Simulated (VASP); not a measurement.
# Rb2MoO4 in VASP: single point with r2SCAN

Aim: the single point of Rb2MoO4 with r2SCAN.

Everything below comes from runs of VASP 6.6.1. Logs are shortened: lines on timing, memory, paths and dates and some standing lists are left out, and cuts for length are marked.

**1. The cell of the first run**

The cell holds a disordered packing, 14 atoms: a = 7.409 Å, b = 6.230 Å, c = 6.846 Å, α = 101.69°, β = 87.93°, γ = 81.96°.

**2. Single point, r2SCAN**

Contents of POSCAR:

```
Rb2MoO4
1.0
    7.3636620000     -0.2612210000      0.7733270000
    1.0996240000      6.1317920000     -0.0514820000
   -0.5009680000     -1.2631900000      6.7093890000
Mo Rb O
2 4 8
Direct
    0.0562210000      0.7712720000      0.0822530000
    0.5468650000      0.1185750000      0.1649380000
    0.7447840000      0.7448450000      0.4153070000
    0.9261870000      0.2751590000      0.9987640000
    0.3379420000      0.8948890000      0.7701660000
    0.5686920000      0.3289080000      0.6465750000
    0.0327500000      0.9577760000      0.5581120000
    0.2553390000      0.4191040000      0.9088890000
    0.8942290000      0.2810350000      0.4087670000
    0.4940730000      0.7399000000      0.1153520000
    0.8350140000      0.6749680000      0.8067160000
    0.0736090000      0.5180790000      0.7241290000
    0.1833600000      0.4953230000      0.2550800000
    0.3883180000      0.5828490000      0.3819390000
```

Contents of INCAR.step1:

```
SYSTEM = Rb2MoO4
PREC = Accurate ; ENCUT = 520
ISMEAR = -1 ; SIGMA = 0.1
LREAL = .FALSE. ; LASPH = .TRUE.
NELM = 80 ; NBANDS = 69
GGA = PE ; ALGO = Normal
EDIFF = 1E-4 ; LWAVE = .TRUE.
LCHARG = .FALSE.
```

Contents of INCAR.step2:

```
SYSTEM = Rb2MoO4
PREC = Accurate ; ENCUT = 520
EDIFF = 1E-6 ; ISMEAR = -1
SIGMA = 0.1 ; LREAL = .FALSE.
LASPH = .TRUE. ; NELM = 80
ALGO = Normal ; ISIF = 2
LWAVE = .FALSE. ; LCHARG = .FALSE.
METAGGA = R2SCAN ; LMIXTAU = .TRUE.
NBANDS = 69 ; ISTART = 1
```

Contents of KPOINTS:

```
Automatic mesh
0
Gamma
  3 3 3
  0.5 0.5 0.5
```

Potentials or basis: VASP PAW PBE potentials, release 64 (Mo_sv, Rb_sv, O).

Command:

```
cat potpaw_PBE.64/Mo_sv/POTCAR potpaw_PBE.64/Rb_sv/POTCAR potpaw_PBE.64/O/POTCAR > POTCAR
cp INCAR.step1 INCAR
mpirun -np 1 vasp_std > vasp.out
cp INCAR.step2 INCAR
mpirun -np 1 vasp_std > vasp.out
```

OUTCAR:

```text
SYSTEM = Rb2MoO4
   PREC = Accurate
   ENCUT = 520
   EDIFF = 1E-6
   ISMEAR = -1
   LREAL = .FALSE.
   LASPH = .TRUE.
   NELM = 80
   ISIF = 2
   METAGGA = R2SCAN
   ISTART = 1

 ion  position               nearest neighbor table
   1  0.056  0.771  0.082-  13 2.39   8 2.51  11 2.58  12 2.62   5 3.21   3 3.23   4 3.31   4 3.32

   2  0.547  0.119  0.165-  10 2.40   6 3.31   5 3.32   4 3.34   3 3.37   6 4.03   3 4.40
   3  0.745  0.745  0.415-   7 2.77  10 2.82  11 2.89   9 2.94  14 2.96   1 3.23   2 3.37  13 3.44
                            12 3.61   6 3.66   9 3.67   5 3.69   6 3.69   4 3.71   2 4.40   4 5.00
   4  0.926  0.275  0.999-   9 2.80   8 2.80  12 2.91  13 2.93  11 3.05   7 3.26   1 3.31   1 3.32
                             2 3.34   6 3.67   5 3.67   3 3.71  11 3.87   3 5.00   6 5.01   3 5.06
   5  0.338  0.895  0.770-   7 2.76  14 2.93  10 2.94   8 3.18   1 3.21  12 3.24   2 3.32   8 3.42
                             6 3.61   6 3.62   4 3.67   3 3.69  11 3.78   3 5.20   4 5.38   3 5.60
   6  0.569  0.329  0.647-   8 2.80   9 2.81  14 2.88  11 3.18   2 3.31   5 3.61   5 3.62  10 3.65
                             3 3.66   4 3.67  12 3.68   3 3.69   7 3.82   2 4.03   4 5.01   4 5.34
   7  0.033  0.958  0.558-   5 2.76   3 2.77   4 3.26   6 3.82
   8  0.255  0.419  0.909-   1 2.51   6 2.80   4 2.80   5 3.18   5 3.42
   9  0.894  0.281  0.409-   4 2.80   6 2.81   3 2.94   3 3.67
  10  0.494  0.740  0.115-   2 2.40   3 2.82   5 2.94   6 3.65
  11  0.835  0.675  0.807-  12 1.90   1 2.58   3 2.89   4 3.05   6 3.18   5 3.78   4 3.87
  12  0.074  0.518  0.724-  11 1.90   1 2.62   4 2.91   5 3.24   3 3.61   6 3.68
  13  0.183  0.495  0.255-  14 1.87   1 2.39   4 2.93   3 3.44
  14  0.388  0.583  0.382-  13 1.87   6 2.88   5 2.93   3 2.96

  LATTYP: Found a triclinic cell.
 ALAT       =    15.8716530052
 B/A-ratio  =     0.5210414057
 C/A-ratio  =     0.8144508256
 COS(alpha) =     0.0021836708
 COS(beta)  =     0.5539741472
 COS(gamma) =     0.8140129914

  Lattice vectors:

 A1 = (  -9.0619420000, -10.7391730000,  -7.3797520000)
 A2 = (  -0.5986560000,  -4.8686020000,  -6.6579070000)
 A3 = (  -8.9642540000,  -7.1337610000,   5.9875440000)

Analysis of symmetry for initial positions (statically):
=====================================================================
 Subroutine PRICEL returns:
 Original cell was already a primitive cell.

 Routine SETGRP: Setting up the symmetry group for a
 triclinic supercell.

 Subroutine GETGRP returns: Found  1 space group operations
 (whereof  1 operations were pure point group operations)
 out of a pool of  2 trial point group operations.

The static configuration has the point symmetry C_1 .

Analysis of symmetry for dynamics (positions and initial velocities):
=====================================================================
 Subroutine PRICEL returns:
 Original cell was already a primitive cell.

 Routine SETGRP: Setting up the symmetry group for a
 triclinic supercell.

 Subroutine GETGRP returns: Found  1 space group operations
 (whereof  1 operations were pure point group operations)
 out of a pool of  2 trial point group operations.

The dynamic configuration has the point symmetry C_1 .

 Subroutine INISYM returns: Found  1 space group operations
 (whereof  1 operations are pure point group operations),
 and found     1 'primitive' translations

----------------------------------------------------------------------------------------

                                     Primitive cell

  volume of cell :     305.6883

  direct lattice vectors                    reciprocal lattice vectors
     7.363662000 -0.261221000  0.773327000     0.134370688 -0.024050690  0.005504946
     1.099624000  6.131792000 -0.051482000     0.002537795  0.162888426  0.030856817
    -0.500968000 -1.263190000  6.709389000    -0.015468149  0.004021956  0.148647134

  length of vectors
     7.408764344  6.229823149  6.845620400     0.136617063  0.165804774  0.149503881

  position of ions in fractional coordinates (direct lattice)
     0.056221000  0.771272000  0.082253000
     0.546865000  0.118575000  0.164938000
     0.744784000  0.744845000  0.415307000
     0.926187000  0.275159000  0.998764000
     0.337942000  0.894889000  0.770166000
[... 43 lines left out ...]
     0.045539021  0.055268258  0.049834627

  Shift w.r.t. Gamma in fractional coordinates (k-lattice)
     0.500000000  0.500000000  0.500000000

 Subroutine IBZKPT returns following result:
 ===========================================

 Found     14 irreducible k-points:

 Following reciprocal coordinates:
            Coordinates               Weight
  0.166667  0.166667  0.166667      2.000000
  0.500000  0.166667  0.166667      2.000000
 -0.166667  0.166667  0.166667      2.000000
  0.166667  0.500000  0.166667      2.000000
  0.500000  0.500000  0.166667      2.000000
 -0.166667  0.500000  0.166667      2.000000
  0.166667 -0.166667  0.166667      2.000000
  0.500000 -0.166667  0.166667      2.000000
 -0.166667 -0.166667  0.166667      2.000000
  0.166667  0.166667  0.500000      2.000000
  0.500000  0.166667  0.500000      2.000000
 -0.166667  0.166667  0.500000      2.000000
  0.166667  0.500000  0.500000      2.000000
  0.500000  0.500000  0.500000      1.000000
   k-points           NKPTS =     14   k-points in BZ     NKDIM =     14   number of bands    NBANDS=     69
   number of dos      NEDOS =    301   number of ions     NIONS =     14
   total plane-waves  NPLWV = 145152
   dimension x,y,z NGX =    56 NGY =   48 NGZ =   54
   dimension x,y,z NGXF=   112 NGYF=   96 NGZF=  108
   ions per type =               2   4   8
   NGX,Y,Z   is equivalent  to a cutoff of  12.57, 12.81, 13.11 a.u.
   NGXF,Y,Z  is equivalent  to a cutoff of  25.13, 25.62, 26.23 a.u.
 SYSTEM =  Rb2MoO4
   PREC   = accura    normal or accurate (medium, high low for compatibility)
   ISTART =      1    job   : 0-new  1-cont  2-samecut
   ICHARG =      0    charge: 1-file 2-atom 10-const
   ISPIN  =      1    spin polarized calculation?
   LNONCOLLINEAR =      F non collinear calculations
   LSORBIT =      F    spin-orbit coupling
   LASPH  =      T    aspherical Exc in radial PAW
   ENCUT  =  520.0 eV  38.22 Ry    6.18 a.u.  13.78 11.58 12.73*2*pi/ulx,y,z
   NELM   =     80;   NELMIN=  2; NELMDL=  0     # of ELM steps
   EDIFF  = 0.1E-05   stopping-criterion for ELM
   LREAL  =      F    real-space projection
   EDIFFG = 0.1E-04   stopping-criterion for IOM
   NSW    =      0    number of steps for IOM
   IBRION =     -1    ionic relax: 0-MD 1-quasi-New 2-CG
   NFREE  =      0    steps in history (QN), initial steepest desc. (CG)
   ISIF   =      2    stress and relaxation
   ISYM   =      2    0-nonsym 1-usesym 2-fastsym
   POTIM  = 0.5000    time-step for ionic-motion
   TEBEG  =    0.0;   TEEND  =   0.0 temperature during run
   PSTRESS=    0.0 pullay stress
   NELECT =     112.0000    total number of electrons
   NUPDOWN=      -1.0000    fix difference up-down
   EMIN   =  10.00;   EMAX   =-10.00  energy-range for DOS
   EFERMI =   0.00;   METHOD = LEGACY
   ISMEAR =    -1;   SIGMA  =   0.10  broadening in eV -4-tet -1-fermi 0-gaus
   EFERMI_NEDOS =   21; number of points for ismear=-14 and -15
   IALGO  =     38    algorithm
   IMIX   =      4    mixing-type and parameters
     AMIX     =   0.40;   BMIX     =  1.00
     AMIX_MAG =   1.60;   BMIX_MAG =  1.00
  volume/ion in A,a.u.               =      21.83       147.35
  Fermi-wavevector in a.u.,A,eV,Ry     =   1.171443  2.213707 18.670992  1.372279
  Thomas-Fermi vector in A             =   2.307887
   LORBIT       =      0    0 simple, 1 ext, 2 COOP (PROOUT), +10 PAW based schemes
   METAGGA = R2SCAN    functional components
   LHFCALC =     F    Hartree Fock is set to
   AEXX    =    0.0000 exact exchange contribution
   IVDW    =     0    specifies the selected vdW correction
   LEPSILON=     F    determine dielectric tensor
   LRPA    =     F    only Hartree local field effects (RPA)
 non-spin polarized calculation
  energy-cutoff  :      520.00
  volume of cell :      305.69
 maximum number of plane-waves:      8246
 NGX is ok and might be reduce to    56

 number of electron     111.9999999 magnetization

 Free energy of the ion-electron system (eV)
  ---------------------------------------------------
  ext. energy  EPLUGINS =         0.00000000
  ---------------------------------------------------
  free energy    TOTEN  =      -143.72254607 eV

  energy without entropy =     -143.12198625  energy(sigma->0) =     -143.42226616

 E-fermi :   0.4638     XC(G=0):  -9.0789

 val. band max:        0.4480909005   @ k =  -0.1667  -0.1667   0.1667
 cond. band min:       0.4649945813   @ k =   0.1667   0.1667   0.5000
 fundamental gap:      0.0169036807
 Fermi energy:         0.4638089495

 k-point     1 :       0.1667    0.1667    0.1667
  band No.  band energies     occupation
      1     -63.1148      2.00000
      2     -62.7503      2.00000
      3     -36.6221      2.00000
      4     -36.5352      2.00000
      5     -36.3564      2.00000
      6     -36.0939      2.00000
[... 983 lines left out ...]
     67       3.0147      0.00000
     68       3.5731      0.00000
 [bands above 68 left out]

------------------------ aborting loop because EDIFF is reached ----------------------------------------

  FORCE on cell =-STRESS in cart. coord.  units (eV):
  Direction    XX          YY          ZZ          XY          YZ          ZX
  --------------------------------------------------------------------------------------
  -------------------------------------------------------------------------------------
  Total      -19.1321023    -29.7198469    -16.7447146      8.4602121     -6.3963918    -13.5254188
  in kB     -100.2754158   -155.7680362    -87.7626090     44.3417702    -33.5248496    -70.8895956
  external PRESSURE =    -114.6020203 kB  Pullay stress =       0.0000000 kB

 VOLUME and BASIS-vectors are now :
 -----------------------------------------------------------------------------
  energy-cutoff  :      520.00
  volume of cell :      305.69
      direct lattice vectors                 reciprocal lattice vectors
     7.363662000 -0.261221000  0.773327000     0.134370688 -0.024050690  0.005504946
     1.099624000  6.131792000 -0.051482000     0.002537795  0.162888426  0.030856817
    -0.500968000 -1.263190000  6.709389000    -0.015468149  0.004021956  0.148647134

 POSITION                                       TOTAL-FORCE (eV/Angst)
 -----------------------------------------------------------------------------------
      1.22090      4.61069      0.55564         1.320709     -5.331879     -1.058448
      4.07469      0.37588      1.52343        -1.408900     -2.905420      0.004475
      6.09533      3.84807      3.32407         0.267039     -0.736294      0.781862
      6.62235      0.18365      7.40318         0.425702      0.337040     -0.705644
      3.08670      4.42613      5.38261        -0.313482     -0.091820     -1.054165
      4.22542      1.05149      4.76098         0.157796      0.344410      0.563225
      1.01476      5.15933      3.72061        -0.386747      0.814072     -1.233721
      1.88576      1.35506      6.27397        -1.632141      1.657754     -0.205857
      6.68905      0.97331      3.41964        -1.200610     -1.499762     -1.115128
      4.39401      4.26214      1.11793         1.369141      5.370663      0.315647
      6.48683      2.90160      6.02356         2.382913     -0.725651      2.292049
      0.74896      2.24281      4.88872        -0.653299      1.868026      2.300988
      1.76708      2.66711      1.82773         1.885963      2.923537      1.033807
      3.30902      2.99001      2.83287        -2.214082     -2.024676     -1.919090
 -----------------------------------------------------------------------------------
    total drift:                               -0.000488     -0.000393      0.000481

  FREE ENERGIE OF THE ION-ELECTRON SYSTEM (eV)
  ---------------------------------------------------
  free  energy   TOTEN  =      -143.7225460732 eV

  energy  without entropy=     -143.1219862548  energy(sigma->0) =     -143.42226616
```

It took 43 min on 1 thread of Intel Xeon Platinum 8488C (Sapphire Rapids), shared host; peak memory 0.52 GiB.

Results:

| Item | Value |
| --- | --- |
| Free energy | -143.7225 eV |
| Pressure | -11.5 GPa |
| Largest force | 5.594 eV/Å |
| Band gap on the k mesh | zero (filled and empty bands overlap) |

Forces on the atoms (eV/Å):
```
Mo   1.321 -5.332 -1.058
Mo  -1.409 -2.905  0.004
Rb   0.267 -0.736  0.782
Rb   0.426  0.337 -0.706
Rb  -0.313 -0.092 -1.054
Rb   0.158  0.344  0.563
O   -0.387  0.814 -1.234
O   -1.632  1.658 -0.206
O   -1.201 -1.500 -1.115
O    1.369  5.371  0.316
O    2.383 -0.726  2.292
O   -0.653  1.868  2.301
O    1.886  2.924  1.034
O   -2.214 -2.025 -1.919
```

Stress tensor (GPa, compression positive):
```
-10.03   4.43  -7.09
  4.43 -15.58  -3.35
 -7.09  -3.35  -8.78
```

Caveat: the PAW data sets were made with another functional, which shifts forces and pressure a little.
